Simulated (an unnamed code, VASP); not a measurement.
# One calculation of MoH6, two programs

INCAR

```
SYSTEM = MoH6
PREC = Accurate
ENCUT = 500
EDIFF = 1E-7
ISMEAR = 0
SIGMA = 0.15
LREAL = .FALSE.
LASPH = .TRUE.
NELM = 120
ALGO = Normal
ISIF = 3
LWAVE = .FALSE.
LCHARG = .FALSE.
GGA = PE
IBRION = 2
NSW = 36
EDIFFG = -0.08
GGA_COMPAT = .FALSE.
NELMIN = 4
```

The input KPOINTS:

```
Automatic mesh
0
G
  3 3 3
  0 0 0
```

The input POSCAR:

```
MoH6
1.0
    0.0000000000      3.2141875000      3.2141875000
    3.2141875000      0.0000000000      3.2141875000
    3.2141875000      3.2141875000      0.0000000000
H Mo
6 1
Direct
    0.7890084100      0.2109915900      0.2109915900
    0.2109915900      0.7890084100      0.7890084100
    0.2109915900      0.7890084100      0.2109915900
    0.7890084100      0.2109915900      0.7890084100
    0.2109915900      0.2109915900      0.7890084100
    0.7890084100      0.7890084100      0.2109915900
    0.2500000000      0.2500000000      0.2500000000
```

Input for the unnamed code:

```yaml
crystal:
  lattice:
    - [0.0, 3.2141875, 3.2141875]
    - [3.2141875, 0.0, 3.2141875]
    - [3.2141875, 3.2141875, 0.0]
  atoms:
    - { symbol: H, position: [0.78900841, 0.21099159, 0.21099159] }
    - { symbol: H, position: [0.21099159, 0.78900841, 0.78900841] }
    - { symbol: H, position: [0.21099159, 0.78900841, 0.21099159] }
    - { symbol: H, position: [0.78900841, 0.21099159, 0.78900841] }
    - { symbol: H, position: [0.21099159, 0.21099159, 0.78900841] }
    - { symbol: H, position: [0.78900841, 0.78900841, 0.21099159] }
    - { symbol: Mo, position: [0.25, 0.25, 0.25] }
basis:
  ecutwfc: 420
kpoints:
  mp_grid: { grid: [3, 3, 3] }
hamiltonian:
  xc: pbe
scf:
  occupations: { method: gaussian, width: 0.15 }
  lower_state_search: "off"
output:
  forces: true
  stress: true
  eigenvalues: true
relax:
  adjacent_minimum: "off"
  f_tol: 0.08
  max_steps: 16
  cell: { stress_tol: 0.8 }
```

Alike in both runs: task relaxation of cell and atoms; functional PBE; k mesh 3 × 3 × 3; occupations gaussian, width 0.15 eV; no spin polarisation.

|  | VASP | unnamed code |
| --- | --- | --- |
| version | VASP 6.6.1 | unnamed code |
| potentials or method | VASP PAW PBE potentials, release 64 (H, Mo_sv), cutoff 500 eV | scalar-relativistic, plane waves, PAW |
| valence electrons in the cell | 20 | 20 |

|  | VASP | unnamed code | unnamed code less VASP |
| --- | --- | --- | --- |
| gap on the k mesh at the Fermi level, each at its own relaxed structure (eV) | 2.15 | 2.18 | +0.028 |
| relaxed volume (Å³/atom) | 5.29 | 5.24 | -0.051 |
| relaxed cell length with the largest relative difference (Å) | 3.742 | 3.730 | -0.0121 |

The k mesh is coarse, so the values compare programs but aren't converged. Noted on VASP's run: the volume moved by over 15 %.

Cost of the runs:

|  | unnamed code | VASP |
| --- | --- | --- |
| wall time | 5.8 s | not given |
| run on | 1 thread | 1 core |
| processor | Intel Xeon at 2.7 GHz | AMD EPYC 7R43 (Zen 3) |
| launch command | `dft run input.yaml --threads 1 --pin off --max-ram 2560MiB --backend cpu --events-out ev --progress --plain --runs-dir out` | `mpirun -np 1 vasp_std > vasp.out` |

Each time is that of a single run on a shared host, so it is rough. The unnamed code's time covers its whole relaxation, of 7 steps. The unnamed code was a development build.
